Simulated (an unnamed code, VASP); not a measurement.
# SiO2 in VASP and in the unnamed code

POSCAR

```
SiO2
1.0
    0.0000000000      4.9218037344      0.0000000000
   -4.2624514720      2.4609018672      0.0000021892
   -0.7105562210      1.2306970238     10.8336798294
Si O
6 12
Direct
   -0.0971388009      0.4336596314      0.5833334263
   -0.0137888009      0.5170096314      0.0833334263
    0.3441884056     -0.1250250000      0.7500000000
    0.4275384056     -0.0416750000      0.2500000000
    0.3781958771      0.3162903686      0.9166665737
    0.4615458771      0.3996403686      0.4166665737
    0.4439167614      0.0014561116      0.8576271314
    0.5272667614      0.0848061116      0.3576271314
    0.2784455713      0.5963387219      0.8090419086
    0.3617955713      0.6796887219      0.3090419086
    0.0293361517      0.1536112781      0.6909580914
    0.1126861517      0.2369612781      0.1909580914
    0.1815347590      0.4993368781      0.5243000120
    0.2648847590      0.5826868781      0.0243000120
    0.6242222015      0.7484938884      0.6423728686
    0.7075722015      0.8318438884      0.1423728686
    0.6930240731      0.2506131219      0.9756999880
    0.7763740731      0.3339631219      0.4756999880
```

INCAR.step1

```
SYSTEM = SiO2
ALGO = Normal
EDIFF = 1E-5
ENCUT = 660
GGA = PE
GGA_COMPAT = .FALSE.
ISMEAR = 0
LASPH = .TRUE.
LCHARG = .FALSE.
LREAL = .FALSE.
LWAVE = .TRUE.
NBANDS = 63
NELM = 120
PREC = Accurate
SIGMA = 0.05
```

Contents of INCAR.step2:

```
SYSTEM = SiO2
ALGO = Normal
EDIFF = 1E-6
ENCUT = 660
GGA_COMPAT = .FALSE.
ISIF = 2
ISMEAR = 0
ISTART = 1
LASPH = .TRUE.
LCHARG = .FALSE.
LMIXTAU = .TRUE.
LREAL = .FALSE.
LWAVE = .FALSE.
METAGGA = R2SCAN
NBANDS = 63
NELM = 120
PREC = Accurate
SIGMA = 0.05
```

The input KPOINTS:

```
k-points
0
G
  5 5 2
  0 0 0
```

Input for the unnamed code:

```yaml
crystal:
  lattice:
    - [0.0, 4.9218037344, 0.0]
    - [-4.262451472, 2.4609018672, 2.1892e-06]
    - [-0.710556221, 1.2306970238, 10.8336798294]
  atoms:
    - { symbol: Si, position: [-0.0971388009, 0.4336596314, 0.5833334263] }
    - { symbol: Si, position: [-0.0137888009, 0.5170096314, 0.0833334263] }
    - { symbol: Si, position: [0.3441884056, -0.125025, 0.75] }
    - { symbol: Si, position: [0.4275384056, -0.041675, 0.25] }
    - { symbol: Si, position: [0.3781958771, 0.3162903686, 0.9166665737] }
    - { symbol: Si, position: [0.4615458771, 0.3996403686, 0.4166665737] }
    - { symbol: O, position: [0.4439167614, 0.0014561116, 0.8576271314] }
    - { symbol: O, position: [0.5272667614, 0.0848061116, 0.3576271314] }
    - { symbol: O, position: [0.2784455713, 0.5963387219, 0.8090419086] }
    - { symbol: O, position: [0.3617955713, 0.6796887219, 0.3090419086] }
    - { symbol: O, position: [0.0293361517, 0.1536112781, 0.6909580914] }
    - { symbol: O, position: [0.1126861517, 0.2369612781, 0.1909580914] }
    - { symbol: O, position: [0.181534759, 0.4993368781, 0.524300012] }
    - { symbol: O, position: [0.264884759, 0.5826868781, 0.024300012] }
    - { symbol: O, position: [0.6242222015, 0.7484938884, 0.6423728686] }
    - { symbol: O, position: [0.7075722015, 0.8318438884, 0.1423728686] }
    - { symbol: O, position: [0.6930240731, 0.2506131219, 0.975699988] }
    - { symbol: O, position: [0.7763740731, 0.3339631219, 0.475699988] }
basis:
  ecutwfc: 500
kpoints:
  mp_grid: { grid: [5, 5, 2] }
hamiltonian:
  xc: r2scan
scf:
  occupations: { method: gaussian, width: 0.05 }
output:
  forces: true
  stress: true
  eigenvalues: true
  write_density: true
  write_potential: true
  elf: true
  volumetric_format: npy
```

Alike in both runs: task single point; functional r2SCAN; k mesh 5 × 5 × 2; occupations gaussian, width 0.05 eV; no spin polarisation.

|  | VASP | unnamed code |
| --- | --- | --- |
| version | VASP 6.6.1 | unnamed code |
| potentials or method | VASP PAW PBE potentials, release 64 (Si, O), cutoff 660 eV | scalar-relativistic, plane waves, PAW |
| valence electrons in the cell | 96 | 96 |

|  | VASP | unnamed code | unnamed code less VASP |
| --- | --- | --- | --- |
| gap on the k mesh at the Fermi level (eV) | 0.03 | 0.02 | -0.003 |
| least direct gap on the mesh (eV) | 0.27 | 0.26 | -0.003 |
| pressure (GPa) | 3.0 | 3.0 | +0.01 |
| traceless stress, the component that is largest in VASP (GPa) | 6.05 | 6.10 | +0.053 |
| rms of the force components (eV/Å) | 1.303 | 1.317 | +0.0138 |

VASP's potentials were made for PBE, not for r2SCAN. Atom by atom the forces differ by 0.043 eV/Å (rms over components). The functional is the same, so the differences come from potentials, cutoffs and numerics.

How long it took:

|  | VASP | unnamed code |
| --- | --- | --- |
| wall time | not given | 58 s |
| run on | 1 core | 2 threads |
| processor | Intel Xeon 8259CL | AMD EPYC 7R43 (Zen 3) |
| launch command | `mpirun -np 1 vasp_std > vasp.out` | `dft run input.yaml --threads 2 --pin off --max-ram 5120MiB --backend cpu --events-out ev --progress --plain --runs-dir out` |

Each run was timed once on a host shared with other jobs, which can slow it. A run may also have computed things that aren't shown. The unnamed code was a development build.
